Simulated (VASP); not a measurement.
# Ag (P1) in VASP: relaxation of cell and atoms with PBE

Aim: the relaxation of cell and atoms of Ag with PBE.

All numbers are computed with VASP 6.6.1; they aren't measurements. Logs are shortened: lines on timing, memory, paths and dates and some standing lists are left out, and cuts for length are marked.

### Step 1. The cell of the first run

The typed cell holds 3 atoms: a = 4.359 Å, b = 4.362 Å, c = 3.775 Å, α = 79.31°, β = 115.10°, γ = 112.10°.

The cell was generated, and may not be a known phase.

### Step 2. Relaxation of cell and atoms, PBE

INCAR

```
SYSTEM = Ag
ALGO     = All            ! electronic algorithm
EDIFF    = 1E-7           ! SCF threshold, eV
EDIFFG   = -0.04          ! ionic threshold
ENCUT    = 500            ! plane-wave cutoff, eV
GGA      = PE             ! functional
GGA_COMPAT= .False.      
IBRION   = 2              ! ionic algorithm
ISEARCH  = 1            
ISIF     = 3              ! what is computed and relaxed
ISMEAR   = 0              ! smearing method
KPAR     = 4            
LASPH    = .True.         ! aspherical terms in the spheres
LCHARG   = .False.        ! write CHGCAR
LREAL    = .False.        ! projectors in reciprocal space
LWAVE    = .False.        ! write WAVECAR
NELM     = 300            ! most SCF steps
NELMIN   = 4            
NSW      = 90             ! ionic steps
PREC     = Accurate       ! precision mode
SIGMA    = 0.1            ! smearing width, eV
```

KPOINTS

```
k-points
0
Gamma
  6 4 6
  0 0 0
```

POSCAR

```
Ag
1.0
    4.3586106711      0.0000000000      0.0000000000
   -1.6408515688      4.0411547663      0.0000000000
   -1.6015715728      0.1052062019      3.4169468744
Ag
3
Direct
    0.9962265566      0.0466472039      0.9371875326
    0.8244681760      0.4338407429      0.0606655835
    0.2379581791      0.4796292031      0.5874389692
```

Potentials or basis: VASP PAW PBE potentials, release 64 (Ag).

The run is started by

```sh
cat potpaw_PBE.64/Ag/POTCAR > POTCAR
mpirun -np 4 vasp_std > vasp.out
```

OUTCAR:

```text
SYSTEM = Ag
   EDIFF = 1E-7
   EDIFFG = -0.04
   ENCUT = 500
   GGA = PE
   IBRION = 2
   ISIF = 3
   ISMEAR = 0
   LASPH = .True.
   LREAL = .False.
   NELM = 300
   NELMIN = 4
   NSW = 90
   PREC = Accurate

 ion  position               nearest neighbor table
   1  0.996  0.047  0.937-   2 2.27   3 2.28   2 2.50   3 2.95   3 3.18   2 3.22   3 3.28   2 3.34

   2  0.824  0.434  0.061-   3 2.02   1 2.27   3 2.48   1 2.50   3 2.97   1 3.22   1 3.34
   3  0.238  0.480  0.587-   2 2.02   1 2.28   2 2.48   1 2.95   2 2.97   1 3.18   1 3.28

  LATTYP: Found a triclinic cell.
 ALAT       =     4.3917944939
 B/A-ratio  =     0.9924441312
 C/A-ratio  =     1.1868419775
 COS(alpha) =     0.0075359243
 COS(beta)  =     0.4966763388
 COS(gamma) =     0.6277705166

  Lattice vectors:

 A1 = (  -2.7570390983,  -0.1052062019,  -3.4169468744)
 A2 = (  -4.3586106711,   0.0000000000,   0.0000000000)
 A3 = (  -0.0392799960,   3.9359485644,  -3.4169468744)

Analysis of symmetry for initial positions (statically):
=====================================================================
 Subroutine PRICEL returns:
 Original cell was already a primitive cell.

 Routine SETGRP: Setting up the symmetry group for a
 triclinic supercell.

 Subroutine GETGRP returns: Found  1 space group operations
 (whereof  1 operations were pure point group operations)
 out of a pool of  2 trial point group operations.

The static configuration has the point symmetry C_1 .

Analysis of symmetry for dynamics (positions and initial velocities):
=====================================================================
 Subroutine PRICEL returns:
 Original cell was already a primitive cell.

 Routine SETGRP: Setting up the symmetry group for a
 triclinic supercell.

 Subroutine GETGRP returns: Found  1 space group operations
 (whereof  1 operations were pure point group operations)
 out of a pool of  2 trial point group operations.

The dynamic configuration has the point symmetry C_1 .

 Subroutine INISYM returns: Found  1 space group operations
 (whereof  1 operations are pure point group operations),
 and found     1 'primitive' translations

----------------------------------------------------------------------------------------

                                     Primitive cell

  volume of cell :      60.1855

  direct lattice vectors                    reciprocal lattice vectors
     4.358610671  0.000000000  0.000000000     0.229430907  0.093157052  0.104669265
    -1.640851569  4.041154766  0.000000000     0.000000000  0.247454022 -0.007618994
    -1.601571573  0.105206202  3.416946874     0.000000000  0.000000000  0.292658925

  length of vectors
     4.358610671  4.361573766  3.775132553     0.268835326  0.247571287  0.292658925

  position of ions in fractional coordinates (direct lattice)
     0.996226557  0.046647204  0.937187533
     0.824468176  0.433840743  0.060665583
     0.237958179  0.479629203  0.587438969

  ion indices of the primitive-cell ions
   primitive index   ion index
                 1           1
                 2           2
                 3           3

----------------------------------------------------------------------------------------

 KPOINTS: k-points

Automatic generation of k-mesh.
 Grid dimensions read from file:
 generate k-points for:    6    4    6

 Generating k-lattice:

  Cartesian coordinates                     Fractional coordinates (reciprocal lattice)
     0.038238485  0.015526175  0.017444878     0.166666667  0.000000000  0.000000000
     0.000000000  0.061863505 -0.001904749     0.000000000  0.250000000  0.000000000
     0.000000000  0.000000000  0.048776488     0.000000000  0.000000000  0.166666667

  Length of vectors
     0.044805888  0.061892822  0.048776488

  Shift w.r.t. Gamma in fractional coordinates (k-lattice)
     0.000000000  0.000000000  0.000000000

 Subroutine IBZKPT returns following result:
 ===========================================

 Found     76 irreducible k-points:

 Following reciprocal coordinates:
            Coordinates               Weight
  0.000000  0.000000  0.000000      1.000000
  0.166667 -0.000000  0.000000      2.000000
  0.333333  0.000000  0.000000      2.000000
  0.500000  0.000000  0.000000      1.000000
  0.000000  0.250000  0.000000      2.000000
  0.166667  0.250000  0.000000      2.000000
[... 16 lines left out ...]
  0.333333  0.250000  0.166667      2.000000
  0.500000  0.250000  0.166667      2.000000
 [... further k-points ...]
   k-points           NKPTS =     76   k-points in BZ     NKDIM =     76   number of bands    NBANDS=     20
   number of dos      NEDOS =    301   number of ions     NIONS =      3
   total plane-waves  NPLWV =  28672
   dimension x,y,z NGX =    32 NGY =   32 NGZ =   28
   dimension x,y,z NGXF=    64 NGYF=   64 NGZF=   56
   ions per type =               3
   NGX,Y,Z   is equivalent  to a cutoff of  12.21, 12.20, 12.33 a.u.
   NGXF,Y,Z  is equivalent  to a cutoff of  24.41, 24.39, 24.66 a.u.
 SYSTEM =  Ag
   PREC   = accura    normal or accurate (medium, high low for compatibility)
   ISTART =      0    job   : 0-new  1-cont  2-samecut
   ICHARG =      2    charge: 1-file 2-atom 10-const
   ISPIN  =      1    spin polarized calculation?
   LNONCOLLINEAR =      F non collinear calculations
   LSORBIT =      F    spin-orbit coupling
   LASPH  =      T    aspherical Exc in radial PAW
   ENCUT  =  500.0 eV  36.75 Ry    6.06 a.u.   7.95  7.95  6.88*2*pi/ulx,y,z
   NELM   =    300;   NELMIN=  4; NELMDL= -5     # of ELM steps
   EDIFF  = 0.1E-06   stopping-criterion for ELM
   LREAL  =      F    real-space projection
   EDIFFG = -.4E-01   stopping-criterion for IOM
   NSW    =     90    number of steps for IOM
   IBRION =      2    ionic relax: 0-MD 1-quasi-New 2-CG
   NFREE  =      1    steps in history (QN), initial steepest desc. (CG)
   ISIF   =      3    stress and relaxation
   ISYM   =      2    0-nonsym 1-usesym 2-fastsym
   POTIM  = 0.5000    time-step for ionic-motion
   TEBEG  =    0.0;   TEEND  =   0.0 temperature during run
   PSTRESS=    0.0 pullay stress
   NELECT =      33.0000    total number of electrons
   NUPDOWN=      -1.0000    fix difference up-down
   EMIN   =  10.00;   EMAX   =-10.00  energy-range for DOS
   EFERMI =   0.00;   METHOD = LEGACY
   ISMEAR =     0;   SIGMA  =   0.10  broadening in eV -4-tet -1-fermi 0-gaus
   EFERMI_NEDOS =   21; number of points for ismear=-14 and -15
   IALGO  =     58    algorithm
   IMIX   =      4    mixing-type and parameters
     AMIX     =   0.40;   BMIX     =  1.00
     AMIX_MAG =   1.60;   BMIX_MAG =  1.00
  volume/ion in A,a.u.               =      20.06       135.38
  Fermi-wavevector in a.u.,A,eV,Ry     =   1.339930  2.532101 24.428081  1.795413
  Thomas-Fermi vector in A             =   2.468283
   LORBIT       =      0    0 simple, 1 ext, 2 COOP (PROOUT), +10 PAW based schemes
   GGA     = PE    functional components
   LHFCALC =     F    Hartree Fock is set to
   AEXX    =    0.0000 exact exchange contribution
   IVDW    =     0    specifies the selected vdW correction
   LEPSILON=     F    determine dielectric tensor
   LRPA    =     F    only Hartree local field effects (RPA)
 conjugate gradient relaxation of ions
 non-spin polarized calculation
 Gauss-broadening in eV      SIGMA  =   0.10
  energy-cutoff  :      500.00
  volume of cell :       60.19
 maximum number of plane-waves:      1543
   NGX = 15   NGY = 15   NGZ = 13

--------------------------------------- Ionic step        1  -------------------------------------------

 number of electron      32.9999998 magnetization

 Free energy of the ion-electron system (eV)
  ---------------------------------------------------
  ext. energy  EPLUGINS =         0.00000000
  ---------------------------------------------------
  free energy    TOTEN  =        -1.74383427 eV

  energy without entropy =       -1.73878018  energy(sigma->0) =       -1.74130722

------------------------ aborting loop because EDIFF is reached ----------------------------------------

  FORCE on cell =-STRESS in cart. coord.  units (eV):
  Direction    XX          YY          ZZ          XY          YZ          ZX
  --------------------------------------------------------------------------------------
  -------------------------------------------------------------------------------------
  Total       14.2595049     14.9083395     27.3510470     -0.8668164     -1.0019800      9.6861580
  in kB      379.5974100    396.8698164    728.1028839    -23.0752224    -26.6733674    257.8519038
  external PRESSURE =     501.5233701 kB  Pullay stress =       0.0000000 kB
[... 1763 lines left out ...]
      6      -0.1912      2.00000
[... 12 lines left out ...]
     19       9.1867      0.00000
     20      10.0245      0.00000

 [... further k-points ...]

[... ionic steps 4 to 32 ...]

--------------------------------------- Ionic step       33  -------------------------------------------

 number of electron      33.0000001 magnetization

------------------------ aborting loop because EDIFF is reached ----------------------------------------

  FORCE on cell =-STRESS in cart. coord.  units (eV):
  Direction    XX          YY          ZZ          XY          YZ          ZX
  --------------------------------------------------------------------------------------
  -------------------------------------------------------------------------------------
  Total        0.0349929      0.0178146     -0.1002844     -0.0365535      0.0432804     -0.0156481
  in kB        1.0135964      0.5160130     -2.9048104     -1.0587986      1.2536476     -0.4532594
  external PRESSURE =      -0.4584003 kB  Pullay stress =       0.0000000 kB
[... 59 lines left out ...]
  energy  without entropy=       -7.8831880483  energy(sigma->0) =       -7.88555538

--------------------------------------- Ionic step       35  -------------------------------------------

 number of electron      33.0000001 magnetization

 Free energy of the ion-electron system (eV)
  ---------------------------------------------------
  ext. energy  EPLUGINS =         0.00000000
  ---------------------------------------------------
  free energy    TOTEN  =        -7.88861539 eV

  energy without entropy =       -7.88387622  energy(sigma->0) =       -7.88624581

 E-fermi :   7.4738     XC(G=0): -11.7330

 val. band max:        7.4393223876   @ k =   0.0000   0.5000   0.0000
 cond. band min:       7.4784643691   @ k =   0.5000   0.5000  -0.0000
 fundamental gap:      0.0391419815
 Fermi energy:         7.4737656300

 k-point     1 :       0.0000    0.0000    0.0000
  band No.  band energies     occupation
      1       0.1821      2.00000
      2       1.8030      2.00000
      3       1.9121      2.00000
      4       2.1653      2.00000
      5       2.6049      2.00000
      6       2.7234      2.00000
[... 573 lines left out ...]
  FREE ENERGIE OF THE ION-ELECTRON SYSTEM (eV)
  ---------------------------------------------------
  free  energy   TOTEN  =        -7.8886153903 eV

  energy  without entropy=       -7.8838762226  energy(sigma->0) =       -7.88624581

 reached required accuracy - stopping structural energy minimisation
```

Wall time 11 min (4 MPI ranks of Intel Xeon 6975P-C (Granite Rapids), shared host); peak memory 0.3 GiB.

What came out:

```
Free energy                           : -7.8886 eV
Relaxed volume                        : 18.42 Å³/atom
Relaxed cell                          : a = 4.874 Å, b = 4.808 Å, c = 2.818 Å, α = 97.09°, β = 102.52°, γ = 117.50°
Space group after relaxing (to 0.1 Å) : Cm (No. 8)
Pressure after relaxing               : 0.0 GPa
Largest force after relaxing          : 0.030 eV/Å
Band gap on the k mesh                : zero (an odd number of electrons rules out a gap without spin polarisation)
```

Forces in eV/Å, atoms in the order of the input:
```
Ag   0.005  0.016  0.024
Ag   0.016 -0.005 -0.013
Ag  -0.021 -0.011 -0.012
```

Stress tensor (GPa, compression positive):
```
 0.10 -0.11 -0.09
-0.11  0.04  0.21
-0.09  0.21 -0.04
```

Final structure:
```
Ag
1.0
     4.81342   -0.19578    0.73789
    -1.94511    4.31846   -0.82907
    -1.03125   -0.35284    2.59896
Ag
3
Direct
  0.03568 0.99056 0.97119
  0.68773 0.33193 0.98560
  0.33524 0.63763 0.62850
```

Levels at points of the mesh, in eV from the Fermi level:
| k point | band 12 | band 13 | band 14 | band 15 | band 16 | band 17 | band 18 | band 19 | band 20 |
| --- | --- | --- | --- | --- | --- | --- | --- | --- | --- |
| (0.00, 0.00, 0.00) | -3.69 | -3.64 | -3.40 | -3.34 | -3.12 | 3.94 | 4.20 | 4.29 | 4.59 |
| (0.50, 0.00, 0.00) | -3.48 | -3.27 | -3.20 | -2.88 | -2.85 | -2.75 | -0.08 | 3.41 | 10.88 |
| (0.00, 0.50, 0.00) | -3.43 | -3.34 | -3.23 | -2.92 | -2.89 | -2.75 | -0.03 | 3.47 | 10.92 |
| (0.50, 0.50, 0.00) | -3.42 | -3.37 | -3.25 | -2.92 | -2.91 | -2.73 | 0.00 | 3.52 | 10.96 |
| (0.00, 0.00, 0.50) | -3.49 | -3.05 | -3.01 | -2.68 | -0.24 | 1.03 | 3.91 | 4.80 | 6.68 |
| (0.50, 0.00, 0.50) | -3.48 | -3.02 | -2.99 | -2.68 | -0.15 | 1.11 | 3.62 | 4.60 | 6.46 |
| (0.00, 0.50, 0.50) | -3.40 | -2.98 | -2.96 | -2.71 | 0.03 | 1.60 | 3.24 | 3.59 | 5.95 |
| (0.50, 0.50, 0.50) | -3.33 | -2.96 | -2.75 | -2.71 | 1.10 | 1.86 | 2.02 | 3.48 | 4.34 |

Caveat: the k points lie up to 0.39 Å⁻¹ apart in the final cell, too coarse for converged energies and pressures of a metal; a cell axis changed by over 15 % at a fixed basis, so the end point is rough.

The gap in the log of VASP goes by the Fermi energy; the results here count the filled bands.